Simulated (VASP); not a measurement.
# AcC (P6_3mc) in VASP: single point with PBEsol

Aim: the single point of AcC with PBEsol.

All numbers are computed with VASP 6.6.1; they aren't measurements. Logs are shortened: lines on timing, memory, paths and dates and some standing lists are left out, and cuts for length are marked.

## Step 1: The cell of the first run

The typed cell holds 4 atoms: a = 4.384 Å, b = 4.384 Å, c = 5.975 Å, α = 90.00°, β = 90.00°, γ = 120.00°.

## Step 2: Single point, PBEsol

File POSCAR:

```
AcC
1.0
    4.3843771845      0.0000000000      0.0000000000
   -2.1921885922      3.7969820216      0.0000000000
    0.0000000000      0.0000000000      5.9752300008
Ac C
2 2
Direct
    0.6666666667      0.3333333333      0.0627104210
    0.3333333333      0.6666666667      0.5627104210
    0.6666666667      0.3333333333      0.5624895790
    0.3333333333      0.6666666667      0.0624895790
```

File INCAR.step1:

```
PREC = Accurate
ENCUT = 520
EDIFF = 1E-7
ISMEAR = 0
SIGMA = 0.05
LREAL = False
LASPH = True
NELM = 100
ALGO = Normal
ISIF = 2
LWAVE = False
LCHARG = True
LMAXMIX = 6
GGA = PS
NBANDS = 23
```

File KPOINTS.step1:

```
Automatic mesh
0
Gamma
  8 8 6
```

File INCAR.step2:

```
PREC = Accurate
ENCUT = 520
EDIFF = 1E-7
ISMEAR = -5
SIGMA = 0.05
LREAL = False
LASPH = True
NELM = 100
ALGO = Normal
ISIF = 2
LWAVE = False
LCHARG = False
LMAXMIX = 6
GGA = PS
LORBIT = 11
NBANDS = 23
NEDOS = 1001
ICHARG = 11
```

File KPOINTS.step2:

```
Automatic mesh
0
Gamma
  12 12 9
```

Potentials or basis: VASP PAW PBE potentials, release 64 (Ac, C).

Command:

```
> cat potpaw_PBE.64/Ac/POTCAR potpaw_PBE.64/C/POTCAR > POTCAR
> cp INCAR.step1 INCAR
> cp KPOINTS.step1 KPOINTS
> mpirun -np 1 vasp_std > vasp.out
> cp INCAR.step2 INCAR
> cp KPOINTS.step2 KPOINTS
> mpirun -np 1 vasp_std > vasp.out
```

OUTCAR:

```text
PREC = Accurate
   ENCUT = 520
   EDIFF = 1E-7
   ISMEAR = -5
   LREAL = False
   LASPH = True
   NELM = 100
   ISIF = 2
   GGA = PS
   LORBIT = 11
   ICHARG = 11

 ion  position               nearest neighbor table
   1  0.667  0.333  0.063-   4 2.53   4 2.53   4 2.53
   2  0.333  0.667  0.563-   3 2.53   3 2.53   3 2.53
   3  0.667  0.333  0.562-   2 2.53   2 2.53   2 2.53
   4  0.333  0.667  0.062-   1 2.53   1 2.53   1 2.53

  LATTYP: Found a hexagonal cell.
 ALAT       =     4.3843771845
 C/A-ratio  =     1.3628457930

  Lattice vectors:

 A1 = (   4.3843771845,   0.0000000000,   0.0000000000)
 A2 = (  -2.1921885922,   3.7969820216,   0.0000000000)
 A3 = (   0.0000000000,   0.0000000000,   5.9752300008)

Analysis of symmetry for initial positions (statically):
=====================================================================
 Subroutine PRICEL returns:
 Original cell was already a primitive cell.

 Routine SETGRP: Setting up the symmetry group for a
 hexagonal supercell.

 Subroutine GETGRP returns: Found 12 space group operations
 (whereof  6 operations were pure point group operations)
 out of a pool of 24 trial point group operations.

The static configuration has the point symmetry C_3v.
 The point group associated with its full space group is C_6v.

Analysis of symmetry for dynamics (positions and initial velocities):
=====================================================================
 Subroutine PRICEL returns:
 Original cell was already a primitive cell.

 Routine SETGRP: Setting up the symmetry group for a
 hexagonal supercell.

 Subroutine GETGRP returns: Found 12 space group operations
 (whereof  6 operations were pure point group operations)
 out of a pool of 24 trial point group operations.

The dynamic configuration has the point symmetry C_3v.
 The point group associated with its full space group is C_6v.

 Subroutine INISYM returns: Found 12 space group operations
 (whereof  6 operations are pure point group operations),
 and found     1 'primitive' translations

----------------------------------------------------------------------------------------

                                     Primitive cell

  volume of cell :      99.4721

  direct lattice vectors                    reciprocal lattice vectors
     4.384377184  0.000000000  0.000000000     0.228082566  0.131683531  0.000000000
    -2.192188592  3.796982022  0.000000000     0.000000000  0.263367062  0.000000000
     0.000000000  0.000000000  5.975230001     0.000000000  0.000000000  0.167357574

  length of vectors
     4.384377184  4.384377185  5.975230001     0.263367062  0.263367062  0.167357574

  position of ions in fractional coordinates (direct lattice)
     0.666666667  0.333333333  0.062710421
     0.333333333  0.666666667  0.562710421
     0.666666667  0.333333333  0.562489579
     0.333333333  0.666666667  0.062489579

  ion indices of the primitive-cell ions
   primitive index   ion index
                 1           1
                 2           2
                 3           3
                 4           4

----------------------------------------------------------------------------------------

 KPOINTS: Automatic mesh

Automatic generation of k-mesh.
 Grid dimensions read from file:
 generate k-points for:   12   12    9

 Generating k-lattice:

  Cartesian coordinates                     Fractional coordinates (reciprocal lattice)
     0.019006881  0.010973628  0.000000000     0.083333333  0.000000000  0.000000000
     0.000000000  0.021947255  0.000000000     0.000000000  0.083333333  0.000000000
     0.000000000  0.000000000  0.018595286     0.000000000  0.000000000  0.111111111

  Length of vectors
     0.021947255  0.021947255  0.018595286

  Shift w.r.t. Gamma in fractional coordinates (k-lattice)
     0.000000000  0.000000000  0.000000000

 TETIRR: Found   1248 inequivalent tetrahedra from     7776

 Subroutine IBZKPT returns following result:
 ===========================================

 Found     95 irreducible k-points:

 Following reciprocal coordinates:
            Coordinates               Weight
  0.000000  0.000000  0.000000      1.000000
  0.083333  0.000000  0.000000      6.000000
  0.166667 -0.000000  0.000000      6.000000
  0.250000  0.000000  0.000000      6.000000
  0.333333 -0.000000  0.000000      6.000000
  0.416667  0.000000  0.000000      6.000000
[... 16 lines left out ...]
  0.250000  0.000000  0.111111     12.000000
  0.333333 -0.000000  0.111111     12.000000
 [... further k-points ...]
   k-points           NKPTS =     95   k-points in BZ     NKDIM =     95   number of bands    NBANDS=     23
   number of dos      NEDOS =   1001   number of ions     NIONS =      4
   total plane-waves  NPLWV =  62208
   dimension x,y,z NGX =    36 NGY =   36 NGZ =   48
   dimension x,y,z NGXF=    72 NGYF=   72 NGZF=   96
   ions per type =               2   2
   NGX,Y,Z   is equivalent  to a cutoff of  13.65, 13.65, 13.35 a.u.
   NGXF,Y,Z  is equivalent  to a cutoff of  27.30, 27.30, 26.71 a.u.
 SYSTEM =  unknown system
   PREC   = accura    normal or accurate (medium, high low for compatibility)
   ISTART =      0    job   : 0-new  1-cont  2-samecut
   ICHARG =     11    charge: 1-file 2-atom 10-const
   ISPIN  =      1    spin polarized calculation?
   LNONCOLLINEAR =      F non collinear calculations
   LSORBIT =      F    spin-orbit coupling
   LASPH  =      T    aspherical Exc in radial PAW
   ENCUT  =  520.0 eV  38.22 Ry    6.18 a.u.   8.15  8.15 11.11*2*pi/ulx,y,z
   NELM   =    100;   NELMIN=  2; NELMDL=  0     # of ELM steps
   EDIFF  = 0.1E-06   stopping-criterion for ELM
   LREAL  =      F    real-space projection
   EDIFFG = 0.1E-05   stopping-criterion for IOM
   NSW    =      0    number of steps for IOM
   IBRION =     -1    ionic relax: 0-MD 1-quasi-New 2-CG
   NFREE  =      0    steps in history (QN), initial steepest desc. (CG)
   ISIF   =      2    stress and relaxation
   ISYM   =      2    0-nonsym 1-usesym 2-fastsym
   POTIM  = 0.5000    time-step for ionic-motion
   TEBEG  =    0.0;   TEEND  =   0.0 temperature during run
   PSTRESS=    0.0 pullay stress
   NELECT =      30.0000    total number of electrons
   NUPDOWN=      -1.0000    fix difference up-down
   EMIN   =  10.00;   EMAX   =-10.00  energy-range for DOS
   EFERMI =   0.00;   METHOD = LEGACY
   ISMEAR =    -5;   SIGMA  =   0.05  broadening in eV -4-tet -1-fermi 0-gaus
   EFERMI_NEDOS =   21; number of points for ismear=-14 and -15
   IALGO  =     38    algorithm
   IMIX   =      4    mixing-type and parameters
     AMIX     =   0.40;   BMIX     =  1.00
     AMIX_MAG =   1.60;   BMIX_MAG =  1.00
  volume/ion in A,a.u.               =      24.87       167.82
  Fermi-wavevector in a.u.,A,eV,Ry     =   1.097863  2.074661 16.399151  1.205304
  Thomas-Fermi vector in A             =   2.234231
   LORBIT       =     11    0 simple, 1 ext, 2 COOP (PROOUT), +10 PAW based schemes
   GGA     = PS    functional components
   LHFCALC =     F    Hartree Fock is set to
   AEXX    =    0.0000 exact exchange contribution
   IVDW    =     0    specifies the selected vdW correction
   LEPSILON=     F    determine dielectric tensor
   LRPA    =     F    only Hartree local field effects (RPA)
 non-spin polarized calculation
 Fermi weights with tetrahedron method with Bloechl corrections
  energy-cutoff  :      520.00
  volume of cell :       99.47
 maximum number of plane-waves:      2697
 NGX is ok and might be reduce to    36

 number of electron      30.0000001 magnetization

 Free energy of the ion-electron system (eV)
  ---------------------------------------------------
  ext. energy  EPLUGINS =         0.00000000
  ---------------------------------------------------
  free energy    TOTEN  =       -25.89229336 eV

  energy without entropy =      -25.89229336  energy(sigma->0) =      -25.89229336

 E-fermi :   5.2720     XC(G=0):  -9.8871

 val. band max:        5.2831574570   @ k =   0.1667   0.0833   0.0000
 cond. band min:       5.2646845151   @ k =   0.3333   0.0833   0.4444
 fundamental gap:     -0.0184729419
 Fermi energy:         5.2719699937

 k-point     1 :       0.0000    0.0000    0.0000
  band No.  band energies     occupation
      1     -28.5896      2.00000
      2     -28.4568      2.00000
      3      -9.2505      2.00000
      4      -8.5313      2.00000
      5      -8.5312      2.00000
      6      -8.1716      2.00000
[... 15 lines left out ...]
     22       9.7939      0.00000
     23       9.7940      0.00000

 k-point     2 :       0.0833    0.0000    0.0000
  band No.  band energies     occupation
      1     -28.5859      2.00000
      2     -28.4571      2.00000
      3      -9.2263      2.00000
      4      -8.6106      2.00000
      5      -8.5520      2.00000
      6      -8.2679      2.00000
[... 15 lines left out ...]
     22       9.6199      0.00000
     23       9.9607      0.00000

 k-point     3 :       0.1667   -0.0000    0.0000
  band No.  band energies     occupation
      1     -28.5754      2.00000
      2     -28.4582      2.00000
      3      -9.1560      2.00000
      4      -8.8129      2.00000
      5      -8.6061      2.00000
      6      -8.5044      2.00000
[... 15 lines left out ...]
     22       9.7924      0.00000
     23      10.3561      0.00000
[... 495 lines left out ...]
 k-point    23 :       0.2500    0.0000    0.1111
  band No.  band energies     occupation
      1     -28.5570      2.00000
      2     -28.4638      2.00000
      3      -9.1940      2.00000
      4      -8.8973      2.00000
      5      -8.8067      2.00000
      6      -8.6625      2.00000
[... 15 lines left out ...]
     22      10.3010      0.00000
     23      10.8854      0.00000

 k-point    24 :       0.3333   -0.0000    0.1111
  band No.  band energies     occupation
      1     -28.5400      2.00000
      2     -28.4679      2.00000
      3      -9.3510      2.00000
      4      -9.0795      2.00000
      5      -8.8061      2.00000
      6      -8.7268      2.00000
[... 15 lines left out ...]
     22      10.6857      0.00000
     23      10.9656      0.00000

 [... further k-points ...]

------------------------ aborting loop because EDIFF is reached ----------------------------------------

  FORCE on cell =-STRESS in cart. coord.  units (eV):
  Direction    XX          YY          ZZ          XY          YZ          ZX
  --------------------------------------------------------------------------------------
  -------------------------------------------------------------------------------------
  Total        0.0669934      0.0669934      0.0041812      0.0000000      0.0000000      0.0000000
  in kB        1.0790494      1.0790494      0.0673464      0.0000000      0.0000000      0.0000000
  external PRESSURE =       0.7418150 kB  Pullay stress =       0.0000000 kB

 VOLUME and BASIS-vectors are now :
 -----------------------------------------------------------------------------
  energy-cutoff  :      520.00
  volume of cell :       99.47
      direct lattice vectors                 reciprocal lattice vectors
     4.384377184  0.000000000  0.000000000     0.228082566  0.131683531  0.000000000
    -2.192188592  3.796982022  0.000000000     0.000000000  0.263367062  0.000000000
     0.000000000  0.000000000  5.975230001     0.000000000  0.000000000  0.167357574

 POSITION                                       TOTAL-FORCE (eV/Angst)
 -----------------------------------------------------------------------------------
      2.19219      1.26566      0.37471        -0.000000      0.000000     -0.003087
     -0.00000      2.53132      3.36232         0.000000     -0.000000     -0.003087
      2.19219      1.26566      3.36100         0.000000      0.000000      0.003087
     -0.00000      2.53132      0.37339        -0.000000     -0.000000      0.003087
 -----------------------------------------------------------------------------------
    total drift:                                0.000000     -0.000000      0.000135

  FREE ENERGIE OF THE ION-ELECTRON SYSTEM (eV)
  ---------------------------------------------------
  free  energy   TOTEN  =       -25.8922933609 eV

  energy  without entropy=      -25.8922933609  energy(sigma->0) =      -25.89229336

 total charge

# of ion       s       p       d       f       tot
--------------------------------------------------
    1        2.090   5.545   0.722   0.145   8.502
    2        2.090   5.545   0.722   0.145   8.502
    3        0.922   1.328   0.000   0.000   2.250
    4        0.922   1.328   0.000   0.000   2.250
--------------------------------------------------
tot          6.024  13.745   1.444   0.290  21.503
```

It took 3.9 min on 1 thread of Intel Xeon Platinum 8259CL at 2.50GHz (Skylake/Cascade Lake), shared host; peak memory 0.39 GiB.

What came out:

| Item | Value |
| --- | --- |
| Valence electrons inside the program's atomic spheres | Ac 8.50; C 2.25 |

Caveat: the PAW data sets were made with another functional, which shifts forces and pressure a little; spin-orbit coupling is left out, which moves the levels of the heavy elements.
